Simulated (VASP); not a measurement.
# Ti12SiB24 (a cell with a defect) in VASP: notebook

Ti12SiB24 (a cell with a defect) is run at these levels: PBE; tasks: single point.

All numbers are computed with VASP 6.6.1; they aren't measurements. Logs are shortened: lines on timing, memory, paths and dates and some standing lists are left out, and cuts for length are marked.

## Step 1: The cell of the first run

The cell holds a defect, 37 atoms: a = 6.064 Å, b = 9.095 Å, c = 6.448 Å, α = 90.00°, β = 90.00°, γ = 120.00°.

## Step 2: Single point, PBE

Contents of INCAR:

```
PREC     = Accurate       # precision mode
ENCUT    = 420            # plane-wave cutoff, eV
EDIFF    = 1E-6           # SCF threshold, eV
ISMEAR   = 1              # smearing method
SIGMA    = 0.1            # smearing width, eV
LREAL    = Auto         
LASPH    = T              # aspherical terms in the spheres
NELM     = 120            # most SCF steps
ALGO     = Normal         # electronic algorithm
ISIF     = 2              # what is computed and relaxed
LWAVE    = F              # write WAVECAR
LCHARG   = F              # write CHGCAR
GGA      = PE             # functional
NBANDS   = 134            # bands
GGA_COMPAT= F
```

Contents of KPOINTS:

```
regular mesh
0
Gamma
  1 1 1
```

Contents of POSCAR:

```
Ti12SiB24
1.0
    6.0635047200      0.0000000600      0.0000000000
   -4.5476286100      7.8767236400      0.0000000000
    0.0000000000      0.0000000000      6.4483601600
Ti B Si
12 24 1
Direct
    0.0102347366      0.0095637479      0.0122105463
   -0.0008232371      0.0020431084      0.5031711814
    0.0800188059      0.3865349521     -0.0228034719
   -0.0066927184      0.3294052348      0.5263304027
   -0.0185477722      0.6580450499      0.0111153841
   -0.0039934991      0.6688636343      0.4966003636
    0.4065780297     -0.0551698960     -0.0267961149
    0.5033902894      0.0045233236      0.5238969158
    0.4909009743      0.3207501096      0.0169626071
    0.4988720255      0.3333365610      0.5014460917
    0.5101853995      0.6750484354      0.0067410937
    0.4971077151      0.6644568490      0.4995158335
    0.1668329621      0.2256383582      0.2709099611
    0.3281257294      0.1103669521      0.2693597995
    0.1655552363      0.2239248285      0.7609288064
    0.3300190568      0.1102548496      0.7602303343
    0.1669697001      0.5575522502      0.2640933443
    0.3415948427      0.4500983076      0.2586432765
    0.1688566194      0.5612777840      0.7320394461
    0.3488412838      0.4542998006      0.7399189688
    0.1516868317      0.8848567386      0.2597914754
    0.3263012090      0.7790354544      0.2649380552
    0.1421590360      0.8791452269      0.7376408702
    0.3249897542      0.7719909011      0.7278738910
    0.6577112037      0.2224189956      0.3015078178
    0.8393686645      0.1156494745      0.3129587911
    0.6626396384      0.2204561236      0.7642426722
    0.8329318260      0.1128053986      0.7586412481
    0.6646416907      0.5540832914      0.2609768931
    0.8380473007      0.4477304411      0.2629865513
    0.6678539245      0.5569554247      0.7513866905
    0.8420783069      0.4520126784      0.7542652518
    0.6544244182      0.8911819535      0.2589490907
    0.8283097326      0.7816280260      0.2589894110
    0.6501502040      0.8810472829      0.7508797399
    0.8238504664      0.7768578955      0.7510310963
   -0.2494831381      0.1574815966      0.0521797777
```

Potentials or basis: VASP PAW PBE potentials, release 64 (Ti_sv, B, Si).

Started as:

```console
$ cat potpaw_PBE.64/Ti_sv/POTCAR potpaw_PBE.64/B/POTCAR potpaw_PBE.64/Si/POTCAR > POTCAR
$ mpirun -np 1 vasp_gam > vasp.out
```

OUTCAR:

```text
PREC = Accurate
   ENCUT = 420
   EDIFF = 1E-6
   ISMEAR = 1
   LREAL = Auto
   LASPH = T
   NELM = 120
   ISIF = 2
   GGA = PE

 ion  position               nearest neighbor table
   1  0.010  0.010  0.012-  16 2.34  15 2.34  14 2.35  21 2.35  13 2.38  28 2.39  34 2.40  33 2.45
                            23 2.48  36 2.49  35 2.53  37 2.54   7 2.76   9 2.87
   2  0.999  0.002  0.503-  26 2.12  23 2.29  14 2.29  13 2.31  21 2.33  34 2.34  36 2.39  33 2.40
                            28 2.40  16 2.40  15 2.41  35 2.43
   3  0.080  0.387  0.977-  20 2.09  37 2.10  19 2.11  15 2.27  18 2.29  17 2.30  32 2.32  11 2.62
                             5 2.82   9 2.85
   4  0.993  0.329  0.526-  26 2.17  19 2.26  28 2.27  25 2.28  32 2.30  15 2.30  27 2.32  20 2.32
                            13 2.39  30 2.44  17 2.47  18 2.52
   5  0.981  0.658  0.011-  29 2.32  32 2.32  30 2.32  31 2.35  34 2.39  21 2.40  17 2.41  36 2.43
                            22 2.44  23 2.48  19 2.51   7 2.60   3 2.82
   6  0.996  0.669  0.497-  23 2.27  24 2.28  21 2.29  22 2.29  30 2.30  29 2.31  19 2.32  17 2.32
                            34 2.34  31 2.38  32 2.38  36 2.40
   7  0.407  0.945  0.973-  23 2.07  37 2.08  24 2.11  16 2.25  21 2.29  22 2.31  35 2.33   5 2.60
                             1 2.76  11 2.83
   8  0.503  0.005  0.524-  26 2.23  25 2.24  24 2.26  35 2.28  28 2.30  27 2.30  16 2.32  23 2.35
                            33 2.40  14 2.40  22 2.44  21 2.51
   9  0.491  0.321  0.017-  14 2.32  16 2.34  27 2.35  13 2.36  15 2.38  18 2.39  30 2.42  29 2.42
                            25 2.47  32 2.51  31 2.53  20 2.54  37 2.66   3 2.85   1 2.87
  10  0.499  0.333  0.501-  25 2.14  13 2.29  14 2.31  20 2.32  29 2.33  18 2.35  30 2.35  31 2.39
                            15 2.42  16 2.42  32 2.43  27 2.44
  11  0.510  0.675  0.007-  35 2.32  36 2.33  34 2.33  33 2.36  18 2.40  29 2.41  31 2.41  22 2.44
                            20 2.45  17 2.45  24 2.50  19 2.52   3 2.62   7 2.83
  12  0.497  0.664  0.500-  20 2.27  19 2.29  24 2.29  18 2.29  17 2.30  29 2.33  34 2.33  22 2.35
                            35 2.35  36 2.36  33 2.37  31 2.38
  13  0.167  0.226  0.271-  26 1.74  14 1.76  18 1.77  10 2.29   2 2.31   9 2.36   1 2.38   4 2.39

  14  0.328  0.110  0.269-  25 1.74  13 1.76  21 1.78   2 2.29  10 2.31   9 2.32   1 2.35   8 2.40
[... 8 lines left out ...]
                             4 2.52
  19  0.169  0.561  0.732-  24 1.66  32 1.72  20 1.79   3 2.11   4 2.26  12 2.29   6 2.32   5 2.51
                            11 2.52
  20  0.349  0.454  0.740-  31 1.68  19 1.79  15 1.82   3 2.09  12 2.27   4 2.32  10 2.32  11 2.45
                             9 2.54
  21  0.152  0.885  0.260-  34 1.70  22 1.75  14 1.78   6 2.29   7 2.29   2 2.33   1 2.35   5 2.40
                             8 2.51
  22  0.326  0.779  0.265-  33 1.72  17 1.75  21 1.75   6 2.29   7 2.31  12 2.35   8 2.44   5 2.44
                            11 2.44
  23  0.142  0.879  0.738-  36 1.67  24 1.81  16 1.83   7 2.07   6 2.27   2 2.29   8 2.35   1 2.48
                             5 2.48
  24  0.325  0.772  0.728-  19 1.66  35 1.71  23 1.81   7 2.11   8 2.26   6 2.28  12 2.29  11 2.50

  25  0.658  0.222  0.302-  14 1.74  30 1.79  26 1.80  37 1.89  10 2.14   8 2.24   4 2.28   9 2.47

  26  0.839  0.116  0.313-  13 1.74  25 1.80  33 1.80  37 1.86   2 2.12   4 2.17   8 2.23
  27  0.663  0.220  0.764-  28 1.74  16 1.75  32 1.83  37 2.09   8 2.30   4 2.32   9 2.35  10 2.44

  28  0.833  0.113  0.759-  27 1.74  15 1.75  35 1.83  37 2.05   4 2.27   8 2.30   1 2.39   2 2.40

  29  0.665  0.554  0.261-  18 1.70  30 1.75  34 1.79   6 2.31   5 2.32  12 2.33  10 2.33  11 2.41
                             9 2.42
  30  0.838  0.448  0.263-  17 1.73  29 1.75  25 1.79   6 2.30   5 2.32  10 2.35   9 2.42   4 2.44

  31  0.668  0.557  0.751-  20 1.68  36 1.73  32 1.74   5 2.35   6 2.38  12 2.38  10 2.39  11 2.41
                             9 2.53
  32  0.842  0.452  0.754-  19 1.72  31 1.74  27 1.83   4 2.30   3 2.32   5 2.32   6 2.38  10 2.43
                             9 2.51
  33  0.654  0.891  0.259-  22 1.72  34 1.78  26 1.80  11 2.36  12 2.37   2 2.40   8 2.40   1 2.45
                            37 2.56
  34  0.828  0.782  0.259-  21 1.70  33 1.78  29 1.79  12 2.33  11 2.33   6 2.34   2 2.34   5 2.39
                             1 2.40
  35  0.650  0.881  0.751-  24 1.71  36 1.73  28 1.83   8 2.28  11 2.32   7 2.33  12 2.35   2 2.43
                             1 2.53
  36  0.824  0.777  0.751-  23 1.67  31 1.73  35 1.73  11 2.33  12 2.36   2 2.39   6 2.40   5 2.43
                             1 2.49
  37  0.751  0.157  0.052-  26 1.86  25 1.89  28 2.05   7 2.08  27 2.09   3 2.10   1 2.54  33 2.56
                             9 2.66

  LATTYP: Found a simple monoclinic cell.
 ALAT       =     6.0635047200
 B/A-ratio  =     1.0634707909
 C/A-ratio  =     1.3228756557
 COS(beta)  =    -0.1889822375

  Lattice vectors:

 A1 = (   6.0635047200,   0.0000000600,   0.0000000000)
 A2 = (   0.0000000000,   0.0000000000,   6.4483601600)
 A3 = (  -1.5158761100,  -7.8767237000,   0.0000000000)

Analysis of symmetry for initial positions (statically):
=====================================================================
 Subroutine PRICEL returns:
[... 134 lines left out ...]
    -0.000000001  0.126956339  0.000000000     0.000000000  1.000000000  0.000000000
     0.000000000  0.000000000  0.155078187     0.000000000  0.000000000  1.000000000

  Length of vectors
     0.190434508  0.126956339  0.155078187

  Shift w.r.t. Gamma in fractional coordinates (k-lattice)
     0.000000000  0.000000000  0.000000000

 Subroutine IBZKPT returns following result:
 ===========================================

 Found      1 irreducible k-points:

 Following reciprocal coordinates:
            Coordinates               Weight
  0.000000  0.000000  0.000000      1.000000
   k-points           NKPTS =      1   k-points in BZ     NKDIM =      1   number of bands    NBANDS=    134
   number of dos      NEDOS =    301   number of ions     NIONS =     37
   total plane-waves  NPLWV = 129024
   dimension x,y,z NGX =    42 NGY =   64 NGZ =   48
   dimension x,y,z NGXF=    84 NGYF=  128 NGZF=   96
   ions per type =              12  24   1
   NGX,Y,Z   is equivalent  to a cutoff of  11.52, 11.70, 12.37 a.u.
   NGXF,Y,Z  is equivalent  to a cutoff of  23.03, 23.40, 24.75 a.u.
 SYSTEM =  unknown system
   PREC   = accura    normal or accurate (medium, high low for compatibility)
   ISTART =      0    job   : 0-new  1-cont  2-samecut
   ICHARG =      2    charge: 1-file 2-atom 10-const
   ISPIN  =      1    spin polarized calculation?
   LNONCOLLINEAR =      F non collinear calculations
   LSORBIT =      F    spin-orbit coupling
   LASPH  =      T    aspherical Exc in radial PAW
   ENCUT  =  420.0 eV  30.87 Ry    5.56 a.u.  10.13 15.20 10.78*2*pi/ulx,y,z
   NELM   =    120;   NELMIN=  2; NELMDL= -5     # of ELM steps
   EDIFF  = 0.1E-05   stopping-criterion for ELM
   LREAL  =      T    real-space projection
   EDIFFG = 0.1E-04   stopping-criterion for IOM
   NSW    =      0    number of steps for IOM
   IBRION =     -1    ionic relax: 0-MD 1-quasi-New 2-CG
   NFREE  =      0    steps in history (QN), initial steepest desc. (CG)
   ISIF   =      2    stress and relaxation
   ISYM   =      2    0-nonsym 1-usesym 2-fastsym
   POTIM  = 0.5000    time-step for ionic-motion
   TEBEG  =    0.0;   TEEND  =   0.0 temperature during run
   PSTRESS=    0.0 pullay stress
   NELECT =     220.0000    total number of electrons
   NUPDOWN=      -1.0000    fix difference up-down
   EMIN   =  10.00;   EMAX   =-10.00  energy-range for DOS
   EFERMI =   0.00;   METHOD = LEGACY
   ISMEAR =     1;   SIGMA  =   0.10  broadening in eV -4-tet -1-fermi 0-gaus
   EFERMI_NEDOS =   21; number of points for ismear=-14 and -15
   IALGO  =     38    algorithm
   IMIX   =      4    mixing-type and parameters
     AMIX     =   0.40;   BMIX     =  1.00
     AMIX_MAG =   1.60;   BMIX_MAG =  1.00
  volume/ion in A,a.u.               =       8.32        56.17
  Fermi-wavevector in a.u.,A,eV,Ry     =   1.463444  2.765509 29.139177  2.141669
  Thomas-Fermi vector in A             =   2.579538
   LORBIT       =      0    0 simple, 1 ext, 2 COOP (PROOUT), +10 PAW based schemes
   GGA     = PE    functional components
   LHFCALC =     F    Hartree Fock is set to
   AEXX    =    0.0000 exact exchange contribution
   IVDW    =     0    specifies the selected vdW correction
   LEPSILON=     F    determine dielectric tensor
   LRPA    =     F    only Hartree local field effects (RPA)
 non-spin polarized calculation
 Methfessel and Paxton  Order N= 1 SIGMA  =   0.10
  energy-cutoff  :      420.00
  volume of cell :      307.98
 maximum number of plane-waves:      3009
 NGX is ok and might be reduce to    42

 number of electron     220.0000005 magnetization

 Free energy of the ion-electron system (eV)
  ---------------------------------------------------
  ext. energy  EPLUGINS =         0.00000000
  ---------------------------------------------------
  free energy    TOTEN  =      -282.92610876 eV

  energy without entropy =     -282.93889216  energy(sigma->0) =     -282.93036990

 E-fermi :  10.2982     XC(G=0): -12.8979

 val. band max:       10.2229361073   @ k =   0.0000   0.0000   0.0000
 cond. band min:      10.5534530133   @ k =   0.0000   0.0000   0.0000
 fundamental gap:      0.3305169061
 Fermi energy:        10.2982156618

 k-point     1 :       0.0000    0.0000    0.0000
  band No.  band energies     occupation
      1     -46.4629      2.00000
      2     -46.4404      2.00000
      3     -46.4276      2.00000
      4     -46.4033      2.00000
      5     -46.3139      2.00000
      6     -46.2936      2.00000
[... 114 lines left out ...]
    121      12.2098     -0.00000
    122      12.2937     -0.00000
 [bands above 122 left out]

------------------------ aborting loop because EDIFF is reached ----------------------------------------

  FORCE on cell =-STRESS in cart. coord.  units (eV):
  Direction    XX          YY          ZZ          XY          YZ          ZX
  --------------------------------------------------------------------------------------
  -------------------------------------------------------------------------------------
  Total       32.2853074     34.5588631     36.2329005     11.8076157      1.6886354      0.0515722
  in kB      167.9565292    179.7841546    188.4929309     61.4262743      8.7847186      0.2682919
  external PRESSURE =     178.7445382 kB  Pullay stress =       0.0000000 kB

 VOLUME and BASIS-vectors are now :
 -----------------------------------------------------------------------------
  energy-cutoff  :      420.00
  volume of cell :      307.98
      direct lattice vectors                 reciprocal lattice vectors
     6.063504720  0.000000060  0.000000000     0.164921121  0.095217255  0.000000000
    -4.547628610  7.876723640  0.000000000    -0.000000001  0.126956339  0.000000000
     0.000000000  0.000000000  6.448360160     0.000000000  0.000000000  0.155078187

 POSITION                                       TOTAL-FORCE (eV/Angst)
 -----------------------------------------------------------------------------------
      0.01857      0.07533      0.07874        -0.039619     -0.034225      0.009017
      6.04922      0.01609      3.24463        -0.016626     -0.009440      0.011863
     -1.27262      3.04463      6.30132         0.000152      0.003368      0.005151
      4.52491      2.59463      3.39397         0.003592      0.020932     -0.002947
      2.95850      5.18324      0.07168         0.002580      0.017481      0.009024
      2.99755      5.26845      3.20226        -0.031780     -0.024184      0.027434
[... 29 lines left out ...]
      1.46256      6.11909      4.84292        -0.006852      0.030922     -0.007826
      3.83459      1.24044      0.33647        -0.016422      0.018735      0.022304
 -----------------------------------------------------------------------------------
    total drift:                                0.005120     -0.003791      0.001525

  FREE ENERGIE OF THE ION-ELECTRON SYSTEM (eV)
  ---------------------------------------------------
  free  energy   TOTEN  =      -282.9261087649 eV

  energy  without entropy=     -282.9388921629  energy(sigma->0) =     -282.93036990
```

It took 2.9 min on 1 thread of Intel Xeon 8481C, shared host; peak memory 0.34 GiB.

Results:

```
Free energy   : -282.9261 eV
Pressure      : 17.9 GPa
Largest force : 0.053 eV/Å
```

Forces on the atoms (eV/Å):
```
Ti  -0.040 -0.034  0.009
Ti  -0.017 -0.009  0.012
Ti   0.000  0.003  0.005
Ti   0.004  0.021 -0.003
Ti   0.003  0.017  0.009
Ti  -0.032 -0.024  0.027
Ti  -0.008 -0.011 -0.001
Ti  -0.034 -0.033  0.000
Ti   0.009  0.031  0.003
Ti  -0.018 -0.007  0.006
Ti  -0.024 -0.017  0.030
Ti   0.009  0.015  0.011
B    0.013  0.006 -0.017
B    0.013 -0.009 -0.004
B    0.009 -0.011  0.004
B   -0.007  0.018  0.006
B    0.017 -0.028 -0.007
B   -0.008 -0.006  0.005
B    0.003 -0.006 -0.014
B   -0.008  0.000 -0.006
B    0.015  0.000  0.002
B    0.006  0.030 -0.011
B    0.033  0.004 -0.019
B   -0.016  0.013  0.008
B    0.012 -0.019  0.006
B   -0.001  0.019  0.000
B    0.014  0.006 -0.014
B    0.012 -0.003  0.001
B    0.005 -0.001 -0.021
B    0.014  0.001 -0.008
B    0.022 -0.014 -0.004
B   -0.012 -0.006  0.003
B    0.019 -0.002 -0.027
B    0.002 -0.002 -0.006
B    0.014  0.009  0.001
B   -0.007  0.031 -0.008
Si  -0.016  0.019  0.022
```

Stress tensor (GPa, compression positive):
```
16.80  6.14  0.03
 6.14 17.98  0.88
 0.03  0.88 18.85
```

Caveat: the k points lie up to 1.06 Å⁻¹ apart, too coarse for converged energies, forces and pressures.

(Part 1 of 2 ends here.)
